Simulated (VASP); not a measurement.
# GaP (F-43m) in VASP: single point with LDA

Aim: the single point of GaP with LDA.

All numbers are computed with VASP 6.6.1; they aren't measurements. Logs are shortened: lines on timing, memory, paths and dates and some standing lists are left out, and cuts for length are marked.

## (1) The cell of the first run

Symmetry: F-43m, No. 216, cubic system. Conventional cell: a = 5.391 Å, b = 5.391 Å, c = 5.391 Å, α = 90.00°, β = 90.00°, γ = 90.00°. Ga (site symmetry -43m) has 4 P at 2.33 Å within 3.1 Å. P (site symmetry -43m) has 4 Ga at 2.33 Å within 3.1 Å.

## (2) Single point, LDA

File INCAR:

```
PREC = Accurate
ENCUT = 500
EDIFF = 1E-6
ISMEAR = 0
SIGMA = 0.01
LREAL = False
LASPH = True
NELM = 120
ALGO = Normal
ISIF = 2
LWAVE = False
LCHARG = False
NBANDS = 16
GGA_COMPAT = False
```

File KPOINTS:

```
Automatic mesh
0
Gamma
  8 8 8
```

File POSCAR:

```
GaP
1.0
    0.0000000000      2.6956551201      2.6956551201
    2.6956551201      0.0000000000      2.6956551201
    2.6956551201      2.6956551201      0.0000000000
Ga P
1 1
Direct
    0.0000000000      0.0000000000      0.0000000000
    0.7500000000      0.7500000000      0.7500000000
```

Potentials or basis: VASP PAW LDA potentials, release 64 (Ga_d, P).

Launch:

```console
$ cat potpaw_LDA.64/Ga_d/POTCAR potpaw_LDA.64/P/POTCAR > POTCAR
$ mpirun -np 1 vasp_std > vasp.out
```

OUTCAR:

```text
PREC = Accurate
   ENCUT = 500
   EDIFF = 1E-6
   ISMEAR = 0
   LREAL = False
   LASPH = True
   NELM = 120
   ISIF = 2

 ion  position               nearest neighbor table
   1  0.000  0.000  0.000-   2 2.33   2 2.33   2 2.33   2 2.33
   2  0.750  0.750  0.750-   1 2.33   1 2.33   1 2.33   1 2.33

  LATTYP: Found a face centered cubic cell.
 ALAT       =     5.3913102402

  Lattice vectors:

 A1 = (   0.0000000000,   2.6956551201,   2.6956551201)
 A2 = (   2.6956551201,   0.0000000000,   2.6956551201)
 A3 = (   2.6956551201,   2.6956551201,   0.0000000000)

Analysis of symmetry for initial positions (statically):
=====================================================================
 Subroutine PRICEL returns:
 Original cell was already a primitive cell.

 Routine SETGRP: Setting up the symmetry group for a
 face centered cubic supercell.

 Subroutine GETGRP returns: Found 24 space group operations
 (whereof 24 operations were pure point group operations)
 out of a pool of 48 trial point group operations.

The static configuration has the point symmetry T_d .

Analysis of symmetry for dynamics (positions and initial velocities):
=====================================================================
 Subroutine PRICEL returns:
 Original cell was already a primitive cell.

 Routine SETGRP: Setting up the symmetry group for a
 face centered cubic supercell.

 Subroutine GETGRP returns: Found 24 space group operations
 (whereof 24 operations were pure point group operations)
 out of a pool of 48 trial point group operations.

The dynamic configuration has the point symmetry T_d .

 Subroutine INISYM returns: Found 24 space group operations
 (whereof 24 operations are pure point group operations),
 and found     1 'primitive' translations

----------------------------------------------------------------------------------------

                                     Primitive cell

  volume of cell :      39.1763

  direct lattice vectors                    reciprocal lattice vectors
     0.000000000  2.695655120  2.695655120    -0.185483668  0.185483668  0.185483668
     2.695655120  0.000000000  2.695655120     0.185483668 -0.185483668  0.185483668
     2.695655120  2.695655120  0.000000000     0.185483668  0.185483668 -0.185483668

  length of vectors
     3.812232030  3.812232030  3.812232030     0.321267137  0.321267137  0.321267137

  position of ions in fractional coordinates (direct lattice)
     0.000000000  0.000000000  0.000000000
     0.750000000  0.750000000  0.750000000

  ion indices of the primitive-cell ions
   primitive index   ion index
                 1           1
                 2           2

----------------------------------------------------------------------------------------

 KPOINTS: Automatic mesh

Automatic generation of k-mesh.
 Grid dimensions read from file:
 generate k-points for:    8    8    8

 Generating k-lattice:

  Cartesian coordinates                     Fractional coordinates (reciprocal lattice)
    -0.023185459  0.023185459  0.023185459     0.125000000  0.000000000  0.000000000
     0.023185459 -0.023185459  0.023185459     0.000000000  0.125000000  0.000000000
     0.023185459  0.023185459 -0.023185459     0.000000000  0.000000000  0.125000000

  Length of vectors
     0.040158392  0.040158392  0.040158392

  Shift w.r.t. Gamma in fractional coordinates (k-lattice)
     0.000000000  0.000000000  0.000000000

 Subroutine IBZKPT returns following result:
 ===========================================

 Found     29 irreducible k-points:

 Following reciprocal coordinates:
            Coordinates               Weight
  0.000000  0.000000  0.000000      1.000000
  0.125000  0.000000  0.000000      8.000000
  0.250000  0.000000  0.000000      8.000000
  0.375000  0.000000  0.000000      8.000000
  0.500000  0.000000  0.000000      4.000000
  0.125000  0.125000  0.000000      6.000000
[... 16 lines left out ...]
  0.500000  0.250000  0.125000     48.000000
 -0.375000  0.250000  0.125000     24.000000
 [... further k-points ...]
   k-points           NKPTS =     29   k-points in BZ     NKDIM =     29   number of bands    NBANDS=     16
   number of dos      NEDOS =    301   number of ions     NIONS =      2
   total plane-waves  NPLWV =  21952
   dimension x,y,z NGX =    28 NGY =   28 NGZ =   28
   dimension x,y,z NGXF=    56 NGYF=   56 NGZF=   56
   ions per type =               1   1
   NGX,Y,Z   is equivalent  to a cutoff of  12.21, 12.21, 12.21 a.u.
   NGXF,Y,Z  is equivalent  to a cutoff of  24.42, 24.42, 24.42 a.u.
 SYSTEM =  unknown system
   PREC   = accura    normal or accurate (medium, high low for compatibility)
   ISTART =      0    job   : 0-new  1-cont  2-samecut
   ICHARG =      2    charge: 1-file 2-atom 10-const
   ISPIN  =      1    spin polarized calculation?
   LNONCOLLINEAR =      F non collinear calculations
   LSORBIT =      F    spin-orbit coupling
   LASPH  =      T    aspherical Exc in radial PAW
   ENCUT  =  500.0 eV  36.75 Ry    6.06 a.u.   6.95  6.95  6.95*2*pi/ulx,y,z
   NELM   =    120;   NELMIN=  2; NELMDL= -5     # of ELM steps
   EDIFF  = 0.1E-05   stopping-criterion for ELM
   LREAL  =      F    real-space projection
   EDIFFG = 0.1E-04   stopping-criterion for IOM
   NSW    =      0    number of steps for IOM
   IBRION =     -1    ionic relax: 0-MD 1-quasi-New 2-CG
   NFREE  =      0    steps in history (QN), initial steepest desc. (CG)
   ISIF   =      2    stress and relaxation
   ISYM   =      2    0-nonsym 1-usesym 2-fastsym
   POTIM  = 0.5000    time-step for ionic-motion
   TEBEG  =    0.0;   TEEND  =   0.0 temperature during run
   PSTRESS=    0.0 pullay stress
   NELECT =      18.0000    total number of electrons
   NUPDOWN=      -1.0000    fix difference up-down
   EMIN   =  10.00;   EMAX   =-10.00  energy-range for DOS
   EFERMI =   0.00;   METHOD = LEGACY
   ISMEAR =     0;   SIGMA  =   0.01  broadening in eV -4-tet -1-fermi 0-gaus
   EFERMI_NEDOS =   21; number of points for ismear=-14 and -15
   IALGO  =     38    algorithm
   IMIX   =      4    mixing-type and parameters
     AMIX     =   0.40;   BMIX     =  1.00
     AMIX_MAG =   1.60;   BMIX_MAG =  1.00
  volume/ion in A,a.u.               =      19.59       132.19
  Fermi-wavevector in a.u.,A,eV,Ry     =   1.263256  2.387208 21.712388  1.595815
  Thomas-Fermi vector in A             =   2.396622
   LORBIT       =      0    0 simple, 1 ext, 2 COOP (PROOUT), +10 PAW based schemes
   GGA     = CA    functional components
   LHFCALC =     F    Hartree Fock is set to
   AEXX    =    0.0000 exact exchange contribution
   IVDW    =     0    specifies the selected vdW correction
   LEPSILON=     F    determine dielectric tensor
   LRPA    =     F    only Hartree local field effects (RPA)
 non-spin polarized calculation
 Gauss-broadening in eV      SIGMA  =   0.01
  energy-cutoff  :      500.00
  volume of cell :       39.18
 maximum number of plane-waves:      1006
   NGX = 13   NGY = 13   NGZ = 13

 number of electron      17.9999998 magnetization

 Free energy of the ion-electron system (eV)
  ---------------------------------------------------
  ext. energy  EPLUGINS =         0.00000000
  ---------------------------------------------------
  free energy    TOTEN  =       -10.45066246 eV

  energy without entropy =      -10.45066246  energy(sigma->0) =      -10.45066246

 E-fermi :   4.9422     XC(G=0): -10.3108

 val. band max:        4.8485040562   @ k =   0.0000   0.0000   0.0000
 cond. band min:       6.2781265731   @ k =   0.5000   0.5000   0.0000
 fundamental gap:      1.4296225169
 Fermi energy:         4.9422145173

 k-point     1 :       0.0000    0.0000    0.0000
  band No.  band energies     occupation
      1      -9.9174      2.00000
      2      -9.9174      2.00000
      3      -9.9174      2.00000
      4      -9.8090      2.00000
      5      -9.8090      2.00000
      6      -7.9120      2.00000
[... 8 lines left out ...]
     15      14.6926      0.00000
     16      14.6926      0.00000

 k-point     2 :       0.1250    0.0000    0.0000
  band No.  band energies     occupation
      1      -9.9320      2.00000
      2      -9.9122      2.00000
      3      -9.9122      2.00000
      4      -9.8091      2.00000
      5      -9.8091      2.00000
      6      -7.7009      2.00000
[... 8 lines left out ...]
     15      14.0101      0.00000
     16      14.4240      0.00000

 k-point     3 :       0.2500    0.0000    0.0000
  band No.  band energies     occupation
      1      -9.9638      2.00000
      2      -9.9013      2.00000
      3      -9.9013      2.00000
      4      -9.8077      2.00000
      5      -9.8077      2.00000
      6      -7.1006      2.00000
[... 8 lines left out ...]
     15      13.8109      0.00000
     16      14.6123      0.00000

 k-point     4 :       0.3750    0.0000    0.0000
  band No.  band energies     occupation
      1      -9.9925      2.00000
      2      -9.8930      2.00000
      3      -9.8930      2.00000
      4      -9.8036      2.00000
      5      -9.8036      2.00000
      6      -6.2524      2.00000
[... 8 lines left out ...]
     15      15.0519      0.00000
     16      15.0519      0.00000
[... 324 lines left out ...]
 k-point    22 :       0.3750    0.2500    0.1250
  band No.  band energies     occupation
      1      -9.9879      2.00000
      2      -9.8883      2.00000
      3      -9.8839      2.00000
      4      -9.8214      2.00000
      5      -9.7991      2.00000
      6      -6.5890      2.00000
[... 8 lines left out ...]
     15      16.0347      0.00000
     16      17.2619      0.00000

 k-point    23 :       0.5000    0.2500    0.1250
  band No.  band energies     occupation
      1     -10.0037      2.00000
      2      -9.8846      2.00000
      3      -9.8738      2.00000
      4      -9.8191      2.00000
      5      -9.7992      2.00000
      6      -5.7861      2.00000
[... 8 lines left out ...]
     15      16.4116      0.00000
     16      17.7204      0.00000

 k-point    24 :      -0.3750    0.2500    0.1250
  band No.  band energies     occupation
      1     -10.0095      2.00000
      2      -9.8841      2.00000
      3      -9.8703      2.00000
      4      -9.8151      2.00000
      5      -9.8011      2.00000
      6      -5.2877      2.00000
[... 8 lines left out ...]
     15      16.8443      0.00000
     16      17.4333      0.00000

 [... further k-points ...]

------------------------ aborting loop because EDIFF is reached ----------------------------------------

  FORCE on cell =-STRESS in cart. coord.  units (eV):
  Direction    XX          YY          ZZ          XY          YZ          ZX
  --------------------------------------------------------------------------------------
  -------------------------------------------------------------------------------------
  Total        0.0178534      0.0178534      0.0178534      0.0000000      0.0000000      0.0000000
  in kB        0.7301437      0.7301437      0.7301437      0.0000000      0.0000000      0.0000000
  external PRESSURE =       0.7301437 kB  Pullay stress =       0.0000000 kB

 VOLUME and BASIS-vectors are now :
 -----------------------------------------------------------------------------
  energy-cutoff  :      500.00
  volume of cell :       39.18
      direct lattice vectors                 reciprocal lattice vectors
     0.000000000  2.695655120  2.695655120    -0.185483668  0.185483668  0.185483668
     2.695655120  0.000000000  2.695655120     0.185483668 -0.185483668  0.185483668
     2.695655120  2.695655120  0.000000000     0.185483668  0.185483668 -0.185483668

 POSITION                                       TOTAL-FORCE (eV/Angst)
 -----------------------------------------------------------------------------------
      0.00000      0.00000      0.00000        -0.000000     -0.000000     -0.000000
      4.04348      4.04348      4.04348         0.000000      0.000000      0.000000
 -----------------------------------------------------------------------------------
    total drift:                               -0.000000     -0.000000     -0.000000

  FREE ENERGIE OF THE ION-ELECTRON SYSTEM (eV)
  ---------------------------------------------------
  free  energy   TOTEN  =       -10.4506624606 eV

  energy  without entropy=      -10.4506624606  energy(sigma->0) =      -10.45066246
```

Wall time 17 s (1 thread of Intel Xeon 8481C, shared host); peak memory 0.15 GiB.

What came out:

| Quantity | Value |
| --- | --- |
| Free energy | -10.4507 eV |
| Pressure | 0.1 GPa |
| Band gap on the k mesh | 1.43 eV (least direct gap 1.91 eV) |
